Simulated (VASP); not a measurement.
# LiNbO3 (Cc) in VASP: single point with PBE

Aim: the single point of LiNbO3 with PBE.

Everything below comes from runs of VASP 6.6.1. Logs are shortened: lines on timing, memory, paths and dates and some standing lists are left out, and cuts for length are marked.

### Step 1. The cell of the first run

Symmetry: Cc, No. 9, monoclinic system. Conventional cell: a = 9.047 Å, b = 5.223 Å, c = 5.499 Å, α = 90.00°, β = 123.26°, γ = 90.00°. Li (site symmetry 1) has 3 O at 1.90 to 2.07 Å within 2.5 Å. Nb (site symmetry 1) has 6 O at 1.88 to 2.11 Å within 2.5 Å. O (site symmetry 1) has 2 Nb at 1.90 to 2.02 Å and 1 Li at 2.07 Å within 2.5 Å. Within 2.5 Å of O (site symmetry 1) lie 2 Nb at 1.88 to 2.11 Å and 1 Li at 1.99 Å. Within 2.5 Å of O (site symmetry 1) lie 1 Li at 1.90 Å and 2 Nb at 1.98 to 2.09 Å.

### Step 2. Single point, PBE (atoms displaced along a vibrational mode)

Contents of INCAR:

```
ALGO = Normal
EDIFF = 1E-6
ENCUT = 520
GGA = PE
ISIF = 2
ISMEAR = 0
LASPH = T
LCHARG = F
LREAL = F
LWAVE = F
NBANDS = 45
NELM = 80
PREC = Accurate
SIGMA = 0.05
```

Contents of KPOINTS:

```
k-points
0
Gamma
  6 6 6
```

Contents of POSCAR:

```
LiNbO3
1.0
    2.6115578418      1.5077836230      4.5982666595
   -2.6115578418      1.5077836230      4.5982666595
    0.0000000000     -3.0155672459      4.5982666595
Li Nb O
2 2 6
Direct
    0.2496164932      0.2501917534      0.2501917534
    0.7496164932      0.7501917534      0.7501917534
   -0.0013971742      0.0031433774     -0.0017462032
    0.4986028258      0.4982537968      0.5031433774
    0.1390010803      0.3455341444      0.7544855808
    0.7410288384      0.1458403935      0.3850891571
    0.3782498439      0.7544855808      0.1062853808
    0.8782498439      0.6062853808      0.2544855808
    0.2410288384      0.8850891571      0.6458403935
    0.6390010803      0.2544855808      0.8455341444
```

Potentials or basis: VASP PAW PBE potentials, release 64 (Li_sv, Nb_sv, O).

On the command line:

```
cat potpaw_PBE.64/Li_sv/POTCAR potpaw_PBE.64/Nb_sv/POTCAR potpaw_PBE.64/O/POTCAR > POTCAR
mpirun -np 1 vasp_std > vasp.out
```

OUTCAR:

```text
EDIFF = 1E-6
   ENCUT = 520
   GGA = PE
   ISIF = 2
   ISMEAR = 0
   LASPH = T
   LREAL = F
   NELM = 80
   PREC = Accurate

 ion  position               nearest neighbor table
   1  0.250  0.250  0.250-   8 1.90   9 1.99  10 2.07
   2  0.750  0.750  0.750-   7 1.90   6 1.99   5 2.07
   3  0.999  0.003  0.998-   9 1.88   5 1.90   7 1.98  10 2.02   8 2.09   6 2.11
   4  0.499  0.498  0.503-   6 1.88  10 1.90   8 1.98   5 2.02   7 2.09   9 2.11
   5  0.139  0.346  0.754-   3 1.90   4 2.02   2 2.07
   6  0.741  0.146  0.385-   4 1.88   2 1.99   3 2.11
   7  0.378  0.754  0.106-   2 1.90   3 1.98   4 2.09
   8  0.878  0.606  0.254-   1 1.90   4 1.98   3 2.09
   9  0.241  0.885  0.646-   3 1.88   1 1.99   4 2.11
  10  0.639  0.254  0.846-   4 1.90   3 2.02   1 2.07

  LATTYP: Found a trigonal (rhomboedric) cell.
 ALAT       =     5.4988818942
 COS(alpha) =     0.5488920195

  Lattice vectors:

 A1 = (   2.6115578418,   1.5077836230,   4.5982666595)
 A2 = (  -2.6115578418,   1.5077836230,   4.5982666595)
 A3 = (   0.0000000000,  -3.0155672459,   4.5982666595)

Analysis of symmetry for initial positions (statically):
=====================================================================
 Subroutine PRICEL returns:
 Original cell was already a primitive cell.

 Routine SETGRP: Setting up the symmetry group for a
 trigonal (rhombohedral) supercell.

 Subroutine GETGRP returns: Found  2 space group operations
 (whereof  1 operations were pure point group operations)
 out of a pool of 12 trial point group operations.

The static configuration has the point symmetry C_1 .
 The point group associated with its full space group is C_1h.

Analysis of symmetry for dynamics (positions and initial velocities):
=====================================================================
 Subroutine PRICEL returns:
 Original cell was already a primitive cell.

 Routine SETGRP: Setting up the symmetry group for a
 trigonal (rhombohedral) supercell.

 Subroutine GETGRP returns: Found  2 space group operations
 (whereof  1 operations were pure point group operations)
 out of a pool of 12 trial point group operations.

The dynamic configuration has the point symmetry C_1 .
 The point group associated with its full space group is C_1h.

 Subroutine INISYM returns: Found  2 space group operations
 (whereof  1 operations are pure point group operations),
 and found     1 'primitive' translations

----------------------------------------------------------------------------------------

                                     Primitive cell

  volume of cell :     108.6386

  direct lattice vectors                    reciprocal lattice vectors
     2.611557842  1.507783623  4.598266660     0.191456606  0.110537523  0.072491084
    -2.611557842  1.507783623  4.598266660    -0.191456606  0.110537523  0.072491084
     0.000000000 -3.015567246  4.598266660     0.000000000 -0.221075046  0.072491084

  length of vectors
     5.498881894  5.498881894  5.498881894     0.232656685  0.232656685  0.232656685

  position of ions in fractional coordinates (direct lattice)
     0.249616493  0.250191753  0.250191753
     0.749616493  0.750191753  0.750191753
     0.998602826  0.003143377  0.998253797
     0.498602826  0.498253797  0.503143377
     0.139001080  0.345534144  0.754485581
     0.741028838  0.145840394  0.385089157
     0.378249844  0.754485581  0.106285381
     0.878249844  0.606285381  0.254485581
     0.241028838  0.885089157  0.645840394
     0.639001080  0.254485581  0.845534144

  ion indices of the primitive-cell ions
   primitive index   ion index
                 1           1
                 2           2
                 3           3
                 4           4
                 5           5
                 6           6
                 7           7
                 8           8
                 9           9
                10          10

----------------------------------------------------------------------------------------

 KPOINTS: k-points

Automatic generation of k-mesh.
 Grid dimensions read from file:
 generate k-points for:    6    6    6

 Generating k-lattice:

  Cartesian coordinates                     Fractional coordinates (reciprocal lattice)
     0.031909434  0.018422920  0.012081847     0.166666667 -0.000000000 -0.000000000
    -0.031909434  0.018422920  0.012081847    -0.000000000  0.166666667 -0.000000000
     0.000000000 -0.036845841  0.012081847     0.000000000  0.000000000  0.166666667

  Length of vectors
     0.038776114  0.038776114  0.038776114

  Shift w.r.t. Gamma in fractional coordinates (k-lattice)
     0.000000000  0.000000000  0.000000000

 Subroutine IBZKPT returns following result:
 ===========================================

 Found     68 irreducible k-points:

 Following reciprocal coordinates:
            Coordinates               Weight
  0.000000  0.000000  0.000000      1.000000
  0.166667 -0.000000  0.000000      2.000000
 -0.000000  0.166667  0.000000      4.000000
  0.333333 -0.000000 -0.000000      2.000000
 -0.000000  0.333333 -0.000000      4.000000
  0.500000 -0.000000 -0.000000      1.000000
[... 16 lines left out ...]
  0.500000  0.333333 -0.000000      4.000000
  0.000000  0.500000  0.333333      4.000000
 [... further k-points ...]
   k-points           NKPTS =     68   k-points in BZ     NKDIM =     68   number of bands    NBANDS=     45
   number of dos      NEDOS =    301   number of ions     NIONS =     10
   total plane-waves  NPLWV =  74088
   dimension x,y,z NGX =    42 NGY =   42 NGZ =   42
   dimension x,y,z NGXF=    84 NGYF=   84 NGZF=   84
   ions per type =               2   2   6
   NGX,Y,Z   is equivalent  to a cutoff of  12.70, 12.70, 12.70 a.u.
   NGXF,Y,Z  is equivalent  to a cutoff of  25.40, 25.40, 25.40 a.u.
 SYSTEM =  unknown system
   PREC   = accura    normal or accurate (medium, high low for compatibility)
   ISTART =      0    job   : 0-new  1-cont  2-samecut
   ICHARG =      2    charge: 1-file 2-atom 10-const
   ISPIN  =      1    spin polarized calculation?
   LNONCOLLINEAR =      F non collinear calculations
   LSORBIT =      F    spin-orbit coupling
   LASPH  =      T    aspherical Exc in radial PAW
   ENCUT  =  520.0 eV  38.22 Ry    6.18 a.u.  10.22 10.22 10.22*2*pi/ulx,y,z
   NELM   =     80;   NELMIN=  2; NELMDL= -5     # of ELM steps
   EDIFF  = 0.1E-05   stopping-criterion for ELM
   LREAL  =      F    real-space projection
   EDIFFG = 0.1E-04   stopping-criterion for IOM
   NSW    =      0    number of steps for IOM
   IBRION =     -1    ionic relax: 0-MD 1-quasi-New 2-CG
   NFREE  =      0    steps in history (QN), initial steepest desc. (CG)
   ISIF   =      2    stress and relaxation
   ISYM   =      2    0-nonsym 1-usesym 2-fastsym
   POTIM  = 0.5000    time-step for ionic-motion
   TEBEG  =    0.0;   TEEND  =   0.0 temperature during run
   PSTRESS=    0.0 pullay stress
   NELECT =      68.0000    total number of electrons
   NUPDOWN=      -1.0000    fix difference up-down
   EMIN   =  10.00;   EMAX   =-10.00  energy-range for DOS
   EFERMI =   0.00;   METHOD = LEGACY
   ISMEAR =     0;   SIGMA  =   0.05  broadening in eV -4-tet -1-fermi 0-gaus
   EFERMI_NEDOS =   21; number of points for ismear=-14 and -15
   IALGO  =     38    algorithm
   IMIX   =      4    mixing-type and parameters
     AMIX     =   0.40;   BMIX     =  1.00
     AMIX_MAG =   1.60;   BMIX_MAG =  1.00
  volume/ion in A,a.u.               =      10.86        73.31
  Fermi-wavevector in a.u.,A,eV,Ry     =   1.400393  2.646358 26.682374  1.961099
  Thomas-Fermi vector in A             =   2.523357
   LORBIT       =      0    0 simple, 1 ext, 2 COOP (PROOUT), +10 PAW based schemes
   GGA     = PE    functional components
   LHFCALC =     F    Hartree Fock is set to
   AEXX    =    0.0000 exact exchange contribution
   IVDW    =     0    specifies the selected vdW correction
   LEPSILON=     F    determine dielectric tensor
   LRPA    =     F    only Hartree local field effects (RPA)
 non-spin polarized calculation
 Gauss-broadening in eV      SIGMA  =   0.05
  energy-cutoff  :      520.00
  volume of cell :      108.64
 maximum number of plane-waves:      2952
 NGX is ok and might be reduce to    42
   NGX = 21   NGY = 21   NGZ = 21

 number of electron      67.9999989 magnetization

 Free energy of the ion-electron system (eV)
  ---------------------------------------------------
  ext. energy  EPLUGINS =         0.00000000
  ---------------------------------------------------
  free energy    TOTEN  =       -79.16741581 eV

  energy without entropy =      -79.16741581  energy(sigma->0) =      -79.16741581

 E-fermi :   3.9025     XC(G=0): -10.6744

 val. band max:        3.6224191629   @ k =  -0.1667   0.1667   0.0000
 cond. band min:       6.1567092723   @ k =  -0.0000   0.5000   0.5000
 fundamental gap:      2.5342901094
 Fermi energy:         3.9025284025

 k-point     1 :       0.0000    0.0000    0.0000
  band No.  band energies     occupation
      1     -50.9130      2.00000
      2     -50.8989      2.00000
      3     -39.3956      2.00000
      4     -39.3939      2.00000
      5     -27.1853      2.00000
      6     -27.1428      2.00000
[... 37 lines left out ...]
     44      14.3397      0.00000
     45      14.3522      0.00000

 k-point     2 :       0.1667   -0.0000    0.0000
  band No.  band energies     occupation
      1     -50.9121      2.00000
      2     -50.8998      2.00000
      3     -39.3955      2.00000
      4     -39.3940      2.00000
      5     -27.1756      2.00000
      6     -27.1337      2.00000
[... 37 lines left out ...]
     44      13.9717      0.00000
     45      14.0730      0.00000

 k-point     3 :      -0.0000    0.1667    0.0000
  band No.  band energies     occupation
      1     -50.9121      2.00000
      2     -50.8998      2.00000
      3     -39.3955      2.00000
      4     -39.3940      2.00000
      5     -27.1754      2.00000
      6     -27.1340      2.00000
[... 997 lines left out ...]
     44      13.3677      0.00000
     45      13.6478      0.00000

 k-point    24 :       0.0000    0.5000    0.3333
  band No.  band energies     occupation
      1     -50.9080      2.00000
      2     -50.9039      2.00000
      3     -39.3951      2.00000
      4     -39.3945      2.00000
      5     -27.1912      2.00000
      6     -27.1367      2.00000
[... 37 lines left out ...]
     44      13.3217      0.00000
     45      13.6734      0.00000

 [... further k-points ...]
[... 5 lines left out ...]
  --------------------------------------------------------------------------------------
  -------------------------------------------------------------------------------------
  Total        1.5614851      1.7386905      2.2207190     -0.1534644     -0.4721004     -0.8177018
  in kB       23.0284306     25.6418160     32.7506649     -2.2632581     -6.9624303    -12.0592828
  external PRESSURE =      27.1403038 kB  Pullay stress =       0.0000000 kB

 VOLUME and BASIS-vectors are now :
 -----------------------------------------------------------------------------
  energy-cutoff  :      520.00
  volume of cell :      108.64
      direct lattice vectors                 reciprocal lattice vectors
     2.611557842  1.507783623  4.598266660     0.191456606  0.110537523  0.072491084
    -2.611557842  1.507783623  4.598266660    -0.191456606  0.110537523  0.072491084
     0.000000000 -3.015567246  4.598266660     0.000000000 -0.221075046  0.072491084

 POSITION                                       TOTAL-FORCE (eV/Angst)
 -----------------------------------------------------------------------------------
     -0.00150     -0.00087      3.44870         0.038035      0.010435      0.003248
     -0.00150     -0.00087     10.34610         0.028055      0.027722      0.003248
      2.59970     -1.49988      9.19653         0.851032     -0.853236      0.028671
      0.00091     -0.01422      6.89740        -0.313408      1.163633      0.028671
     -0.53937     -1.54463      5.69735        -1.310115      0.655427      0.900302
      1.55437      0.17594      5.84880         1.146501      0.414996     -1.578260
     -0.98256      1.38741      5.69735        -0.124812     -1.267962      0.646038
      0.71025      1.47094      7.99648        -1.160494      0.525891      0.646038
     -1.68200     -0.24963      8.14794         0.932647      0.785401     -1.578260
      1.00418     -1.20258      7.99648        -0.087441     -1.462307      0.900302
 -----------------------------------------------------------------------------------
    total drift:                                0.000873      0.000505     -0.000134

  FREE ENERGIE OF THE ION-ELECTRON SYSTEM (eV)
  ---------------------------------------------------
  free  energy   TOTEN  =       -79.1674158092 eV

  energy  without entropy=      -79.1674158092  energy(sigma->0) =      -79.16741581
```

Run time: 4.3 min. Hardware: 1 thread of Intel Xeon 6975P-C (Granite Rapids), shared host; peak memory 0.42 GiB.

What came out:

```
Free energy            : -79.1674 eV
Largest force          : 1.994 eV/Å
Band gap on the k mesh : 2.53 eV (least direct gap 2.70 eV)
```

Forces in eV/Å, atoms in the order of the input:
```
Li   0.038  0.010  0.003
Li   0.028  0.028  0.003
Nb   0.851 -0.853  0.029
Nb  -0.313  1.164  0.029
O   -1.310  0.655  0.900
O    1.147  0.415 -1.578
O   -0.125 -1.268  0.646
O   -1.160  0.526  0.646
O    0.933  0.785 -1.578
O   -0.087 -1.462  0.900
```

Caveat: the cell differs from its parent crystal (atoms displaced along a vibrational mode); the cutoff is under 1.25 times the usual one of these potentials, so pressure, stress and relaxed cells hold a basis-set (Pulay) error; forces of over 1 eV/Å act on the atoms, so gaps and moduli don't describe the material at rest. A k mesh can miss the band edges.
